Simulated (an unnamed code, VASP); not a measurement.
Two plane-wave programs on GaN

```xyz
4
Lattice="1.5962 0.9216 5.5933 -1.5962 0.9216 5.5933 0.0000 -1.8432 5.5933" Properties=species:S:1:pos:R:3 pbc="T T T"
Ga    0.0000    0.0000    9.6274
Ga    0.0000    0.0000    7.1526
N     0.0000    0.0000    0.7598
N     0.0000    0.0000   16.0202
```

Change from the starting cell: the structure that the rattled cell fell into.

Alike in both runs: functional PBE; k mesh 12 × 12 × 12; occupations gaussian, width 0.02 eV; no spin polarisation.

The unnamed code relaxed the structure, and its values are those at the end. VASP's run is a single point on that final structure, the one shown.

|  | VASP | unnamed code |
| --- | --- | --- |
| version | VASP 6.6.1 | unnamed code |
| potentials or method | VASP PAW PBE potentials, release 64 (Ga_d, N) | scalar-relativistic, plane waves, PAW |
| plane-wave cutoff (eV) | 520 | 420 |
| valence electrons in the cell | 36 | 36 |

```tsv
	VASP	unnamed code	unnamed code less VASP
gap on the k mesh at the Fermi level (eV)	0.86	0.85	-0.008
least direct gap on the mesh (eV)	1.19	1.19	-0.002
pressure (GPa)	0.1	0.0	-0.11
rms of the force components (eV/Å)	0.009	0.000	-0.0091
```

How long it took:

|  | unnamed code | VASP |
| --- | --- | --- |
| wall time | 89 s | not given |
| run on | 1 thread | 1 core |
| processor | Arm Neoverse V1 | AMD EPYC 7R43 (Zen 3) |
| launch command | `dft run input.yaml --threads 1 --pin off --max-ram 2560MiB --backend cpu --events-out ev --progress --plain --runs-dir out` | `mpirun -np 1 vasp_std > vasp.out` |

Each run was timed once on a shared host, so it is rough. The unnamed code's time covers its whole relaxation, of 8 steps. The unnamed code was a development build.
